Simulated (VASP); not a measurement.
# MgS (Fm-3m) in VASP: single point with PBE

Aim: the single point of MgS with PBE.

Program: VASP 6.6.1. These are calculated values, not measurements. Logs are shortened: lines on timing, memory, paths and dates and some standing lists are left out, and cuts for length are marked.

**1. The cell of the first run**

Symmetry: Fm-3m, No. 225, cubic system. The conventional cell has a = 5.230 Å, b = 5.230 Å, c = 5.230 Å, α = 90.00°, β = 90.00°, γ = 90.00°. Within 3.4 Å of Mg (site symmetry m-3m) lie 6 S at 2.61 Å. S (site symmetry m-3m) has 6 Mg at 2.61 Å within 3.4 Å.

**2. Single point, PBE**

File INCAR:

```
  PREC = Accurate
  ENCUT = 600
  EDIFF = 1E-6
  ISMEAR = 0
  SIGMA = 0.02
  LREAL = F
  LASPH = T
  NELM = 120
  ALGO = Normal
  ISIF = 2
  LWAVE = F
  LCHARG = F
  GGA = PE
  NBANDS = 11
  GGA_COMPAT = F
```

File KPOINTS:

```
Automatic mesh
0
Gamma
  10 10 10
```

File POSCAR:

```
MgS
1.0
    0.0000000000      2.6148774652      2.6148774652
    2.6148774652      0.0000000000      2.6148774652
    2.6148774652      2.6148774652      0.0000000000
Mg S
1 1
Direct
    0.0000000000      0.0000000000      0.0000000000
    0.5000000000      0.5000000000      0.5000000000
```

Potentials or basis: VASP PAW PBE potentials, release 64 (Mg, S).

Run with:

```
$ cat potpaw_PBE.64/Mg/POTCAR potpaw_PBE.64/S/POTCAR > POTCAR
$ mpirun -np 1 vasp_std > vasp.out
```

OUTCAR:

```text
PREC = Accurate
   ENCUT = 600
   EDIFF = 1E-6
   ISMEAR = 0
   LREAL = F
   LASPH = T
   NELM = 120
   ISIF = 2
   GGA = PE

 ion  position               nearest neighbor table
   1  0.000  0.000  0.000-   2 2.61   2 2.61   2 2.61   2 2.61   2 2.61   2 2.61
   2  0.500  0.500  0.500-   1 2.61   1 2.61   1 2.61   1 2.61   1 2.61   1 2.61

  LATTYP: Found a face centered cubic cell.
 ALAT       =     5.2297549304

  Lattice vectors:

 A1 = (   0.0000000000,   2.6148774652,   2.6148774652)
 A2 = (   2.6148774652,   0.0000000000,   2.6148774652)
 A3 = (   2.6148774652,   2.6148774652,   0.0000000000)

Analysis of symmetry for initial positions (statically):
=====================================================================
 Subroutine PRICEL returns:
 Original cell was already a primitive cell.

 Routine SETGRP: Setting up the symmetry group for a
 face centered cubic supercell.

 Subroutine GETGRP returns: Found 48 space group operations
 (whereof 48 operations were pure point group operations)
 out of a pool of 48 trial point group operations.

The static configuration has the point symmetry O_h .

Analysis of symmetry for dynamics (positions and initial velocities):
=====================================================================
 Subroutine PRICEL returns:
 Original cell was already a primitive cell.

 Routine SETGRP: Setting up the symmetry group for a
 face centered cubic supercell.

 Subroutine GETGRP returns: Found 48 space group operations
 (whereof 48 operations were pure point group operations)
 out of a pool of 48 trial point group operations.

The dynamic configuration has the point symmetry O_h .

 Subroutine INISYM returns: Found 48 space group operations
 (whereof 48 operations are pure point group operations),
 and found     1 'primitive' translations

----------------------------------------------------------------------------------------

                                     Primitive cell

  volume of cell :      35.7589

  direct lattice vectors                    reciprocal lattice vectors
     0.000000000  2.614877465  2.614877465    -0.191213549  0.191213549  0.191213549
     2.614877465  0.000000000  2.614877465     0.191213549 -0.191213549  0.191213549
     2.614877465  2.614877465  0.000000000     0.191213549  0.191213549 -0.191213549

  length of vectors
     3.697995175  3.697995175  3.697995175     0.331191582  0.331191582  0.331191582

  position of ions in fractional coordinates (direct lattice)
     0.000000000  0.000000000  0.000000000
     0.500000000  0.500000000  0.500000000

  ion indices of the primitive-cell ions
   primitive index   ion index
                 1           1
                 2           2

----------------------------------------------------------------------------------------

 KPOINTS: Automatic mesh

Automatic generation of k-mesh.
 Grid dimensions read from file:
 generate k-points for:   10   10   10

 Generating k-lattice:

  Cartesian coordinates                     Fractional coordinates (reciprocal lattice)
    -0.019121355  0.019121355  0.019121355     0.100000000  0.000000000  0.000000000
     0.019121355 -0.019121355  0.019121355     0.000000000  0.100000000  0.000000000
     0.019121355  0.019121355 -0.019121355     0.000000000  0.000000000  0.100000000

  Length of vectors
     0.033119158  0.033119158  0.033119158

  Shift w.r.t. Gamma in fractional coordinates (k-lattice)
     0.000000000  0.000000000  0.000000000

 Subroutine IBZKPT returns following result:
 ===========================================

 Found     47 irreducible k-points:

 Following reciprocal coordinates:
            Coordinates               Weight
  0.000000  0.000000  0.000000      1.000000
  0.100000  0.000000  0.000000      8.000000
  0.200000  0.000000  0.000000      8.000000
  0.300000  0.000000  0.000000      8.000000
  0.400000  0.000000  0.000000      8.000000
  0.500000  0.000000  0.000000      4.000000
[... 16 lines left out ...]
  0.300000  0.300000  0.000000      6.000000
  0.400000  0.300000  0.000000     24.000000
 [... further k-points ...]
   k-points           NKPTS =     47   k-points in BZ     NKDIM =     47   number of bands    NBANDS=     11
   number of dos      NEDOS =    301   number of ions     NIONS =      2
   total plane-waves  NPLWV =  27000
   dimension x,y,z NGX =    30 NGY =   30 NGZ =   30
   dimension x,y,z NGXF=    60 NGYF=   60 NGZF=   60
   ions per type =               1   1
   NGX,Y,Z   is equivalent  to a cutoff of  13.49, 13.49, 13.49 a.u.
   NGXF,Y,Z  is equivalent  to a cutoff of  26.97, 26.97, 26.97 a.u.
 SYSTEM =  unknown system
   PREC   = accura    normal or accurate (medium, high low for compatibility)
   ISTART =      0    job   : 0-new  1-cont  2-samecut
   ICHARG =      2    charge: 1-file 2-atom 10-const
   ISPIN  =      1    spin polarized calculation?
   LNONCOLLINEAR =      F non collinear calculations
   LSORBIT =      F    spin-orbit coupling
   LASPH  =      T    aspherical Exc in radial PAW
   ENCUT  =  600.0 eV  44.10 Ry    6.64 a.u.   7.39  7.39  7.39*2*pi/ulx,y,z
   NELM   =    120;   NELMIN=  2; NELMDL= -5     # of ELM steps
   EDIFF  = 0.1E-05   stopping-criterion for ELM
   LREAL  =      F    real-space projection
   EDIFFG = 0.1E-04   stopping-criterion for IOM
   NSW    =      0    number of steps for IOM
   IBRION =     -1    ionic relax: 0-MD 1-quasi-New 2-CG
   NFREE  =      0    steps in history (QN), initial steepest desc. (CG)
   ISIF   =      2    stress and relaxation
   ISYM   =      2    0-nonsym 1-usesym 2-fastsym
   POTIM  = 0.5000    time-step for ionic-motion
   TEBEG  =    0.0;   TEEND  =   0.0 temperature during run
   PSTRESS=    0.0 pullay stress
   NELECT =       8.0000    total number of electrons
   NUPDOWN=      -1.0000    fix difference up-down
   EMIN   =  10.00;   EMAX   =-10.00  energy-range for DOS
   EFERMI =   0.00;   METHOD = LEGACY
   ISMEAR =     0;   SIGMA  =   0.02  broadening in eV -4-tet -1-fermi 0-gaus
   EFERMI_NEDOS =   21; number of points for ismear=-14 and -15
   IALGO  =     38    algorithm
   IMIX   =      4    mixing-type and parameters
     AMIX     =   0.40;   BMIX     =  1.00
     AMIX_MAG =   1.60;   BMIX_MAG =  1.00
  volume/ion in A,a.u.               =      17.88       120.66
  Fermi-wavevector in a.u.,A,eV,Ry     =   0.993826  1.878058 13.438327  0.987689
  Thomas-Fermi vector in A             =   2.125734
   LORBIT       =      0    0 simple, 1 ext, 2 COOP (PROOUT), +10 PAW based schemes
   GGA     = PE    functional components
   LHFCALC =     F    Hartree Fock is set to
   AEXX    =    0.0000 exact exchange contribution
   IVDW    =     0    specifies the selected vdW correction
   LEPSILON=     F    determine dielectric tensor
   LRPA    =     F    only Hartree local field effects (RPA)
 non-spin polarized calculation
 Gauss-broadening in eV      SIGMA  =   0.02
  energy-cutoff  :      600.00
  volume of cell :       35.76
 maximum number of plane-waves:      1243
 NGX is ok and might be reduce to    30
   NGX = 15   NGY = 15   NGZ = 15

 number of electron       7.9999999 magnetization

 Free energy of the ion-electron system (eV)
  ---------------------------------------------------
  ext. energy  EPLUGINS =         0.00000000
  ---------------------------------------------------
  free energy    TOTEN  =        -8.50346643 eV

  energy without entropy =       -8.50346643  energy(sigma->0) =       -8.50346643

 E-fermi :   3.7616     XC(G=0):  -9.6257

 val. band max:        3.5902358714   @ k =   0.0000   0.0000   0.0000
 cond. band min:       6.3326541077   @ k =   0.5000   0.5000   0.0000
 fundamental gap:      2.7424182364
 Fermi energy:         3.7616165583

 k-point     1 :       0.0000    0.0000    0.0000
  band No.  band energies     occupation
      1      -8.9907      2.00000
      2       3.5902      2.00000
      3       3.5902      2.00000
      4       3.5902      2.00000
      5       7.1817      0.00000
      6      11.5539      0.00000
      7      11.5539      0.00000
      8      11.5539      0.00000
      9      13.9223      0.00000
     10      13.9223      0.00000
     11      16.0926      0.00000

 k-point     2 :       0.1000    0.0000    0.0000
  band No.  band energies     occupation
      1      -8.8957      2.00000
      2       2.8713      2.00000
      3       3.5258      2.00000
      4       3.5258      2.00000
      5       7.7675      0.00000
      6      11.2899      0.00000
      7      11.7338      0.00000
      8      11.7338      0.00000
      9      13.4171      0.00000
     10      13.4171      0.00000
     11      16.3047      0.00000

 k-point     3 :       0.2000    0.0000    0.0000
  band No.  band energies     occupation
      1      -8.6278      2.00000
      2       1.5103      2.00000
      3       3.3687      2.00000
      4       3.3687      2.00000
      5       8.4459      0.00000
      6      11.3677      0.00000
      7      11.6819      0.00000
      8      11.6819      0.00000
      9      13.3654      0.00000
     10      13.3654      0.00000
     11      15.6889      0.00000

 k-point     4 :       0.3000    0.0000    0.0000
  band No.  band energies     occupation
      1      -8.2477      2.00000
      2       0.1858      2.00000
      3       3.1938      2.00000
      4       3.1938      2.00000
      5       8.4144      0.00000
      6      11.0900      0.00000
      7      11.0900      0.00000
      8      12.4017      0.00000
      9      14.5356      0.00000
     10      14.5356      0.00000
     11      15.1431      0.00000
[... 239 lines left out ...]
 k-point    22 :      -0.2000    0.2000    0.0000
  band No.  band energies     occupation
      1      -8.1248      2.00000
      2       0.4235      2.00000
      3       1.9757      2.00000
      4       3.2409      2.00000
      5       9.7643      0.00000
      6      10.7092      0.00000
      7      10.9612      0.00000
      8      11.4272      0.00000
      9      13.2016      0.00000
     10      16.9818      0.00000
     11      17.9417      0.00000

 k-point    23 :       0.3000    0.3000    0.0000
  band No.  band energies     occupation
      1      -8.0202      2.00000
      2       0.5495      2.00000
      3       2.4074      2.00000
      4       2.4074      2.00000
      5       7.8633      0.00000
      6       8.8210      0.00000
      7      12.5639      0.00000
      8      14.4443      0.00000
      9      14.4443      0.00000
     10      15.2798      0.00000
     11      19.7327      0.00000

 k-point    24 :       0.4000    0.3000    0.0000
  band No.  band energies     occupation
      1      -7.7451      2.00000
      2       0.0542      2.00000
      3       1.9903      2.00000
      4       2.2567      2.00000
      5       7.4931      0.00000
      6       8.8522      0.00000
      7      12.9794      0.00000
      8      14.0475      0.00000
      9      15.5584      0.00000
     10      16.7902      0.00000
     11      20.0957      0.00000

 [... further k-points ...]

------------------------ aborting loop because EDIFF is reached ----------------------------------------

  FORCE on cell =-STRESS in cart. coord.  units (eV):
  Direction    XX          YY          ZZ          XY          YZ          ZX
  --------------------------------------------------------------------------------------
  -------------------------------------------------------------------------------------
  Total       -0.0608680     -0.0608680     -0.0608680      0.0000000      0.0000000      0.0000000
  in kB       -2.7271932     -2.7271932     -2.7271932      0.0000000      0.0000000      0.0000000
  external PRESSURE =      -2.7271932 kB  Pullay stress =       0.0000000 kB

 VOLUME and BASIS-vectors are now :
 -----------------------------------------------------------------------------
  energy-cutoff  :      600.00
  volume of cell :       35.76
      direct lattice vectors                 reciprocal lattice vectors
     0.000000000  2.614877465  2.614877465    -0.191213549  0.191213549  0.191213549
     2.614877465  0.000000000  2.614877465     0.191213549 -0.191213549  0.191213549
     2.614877465  2.614877465  0.000000000     0.191213549  0.191213549 -0.191213549

 POSITION                                       TOTAL-FORCE (eV/Angst)
 -----------------------------------------------------------------------------------
      0.00000      0.00000      0.00000         0.000000     -0.000000     -0.000000
      2.61488      2.61488      2.61488        -0.000000      0.000000      0.000000
 -----------------------------------------------------------------------------------
    total drift:                               -0.000000     -0.000000      0.000000

  FREE ENERGIE OF THE ION-ELECTRON SYSTEM (eV)
  ---------------------------------------------------
  free  energy   TOTEN  =        -8.5034664264 eV

  energy  without entropy=       -8.5034664264  energy(sigma->0) =       -8.50346643
```

Wall time 39 s (1 thread of Intel Xeon 8259CL, shared host); peak memory 0.18 GiB.

Results:

```
Free energy            : -8.5035 eV
Pressure               : -0.3 GPa
Band gap on the k mesh : 2.74 eV (least direct gap 3.59 eV)
```

Levels at points of the mesh, in eV from the valence-band top:
```
           k point  band 2  band 3  band 4  band 5  band 6  band 7
(0.00, 0.00, 0.00)    0.00    0.00    0.00    3.59    7.96    7.96
(0.50, 0.00, 0.00)   -4.75   -0.57   -0.57    4.53    6.89    6.89
(0.50, 0.50, 0.00)   -4.11   -1.65   -1.65    2.74    4.44   11.85
```

A k mesh can miss the band edges.
